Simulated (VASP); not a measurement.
Here is a VASP 6.6.1 calculation.

File INCAR:

```
PREC = Accurate
ENCUT = 600
EDIFF = 1E-6
ISMEAR = 0
SIGMA = 0.1
LREAL = False
LASPH = True
NELM = 120
ALGO = Normal
ISIF = 2
LWAVE = False
LCHARG = True
GGA = PE
LELF = True
LVHAR = True
NBANDS = 15
GGA_COMPAT = False
```

Contents of KPOINTS:

```
regular mesh
0
Gamma
  16 16 16
```

Contents of POSCAR:

```
TaN
1.0
    0.0000000000      2.2081601003      2.2081601003
    2.2081601003      0.0000000000      2.2081601003
    2.2081601003      2.2081601003      0.0000000000
Ta N
1 1
Direct
    0.0000000000      0.0000000000      0.0000000000
    0.5000000000      0.5000000000      0.5000000000
```

Potentials or basis: VASP PAW PBE potentials, release 64 (Ta_pv, N).

Run with:

```console
$ cat potpaw_PBE.64/Ta_pv/POTCAR potpaw_PBE.64/N/POTCAR > POTCAR
$ mpirun -np 1 vasp_std > vasp.out
```

Problem. Estimate the band gap on the k mesh.

Solution. Zero (bands 8 and 9 overlap by 3.93 eV).

Problem. What does it give for the pressure?

Solution. 0.9 GPa.

Caveat: spin-orbit coupling is left out, which moves the levels of the heavy elements.

Run time: the PBE single point behind this (2 atoms in its input) needed 52 s on one MPI rank of Intel Xeon 8481C. The host was shared with other jobs.
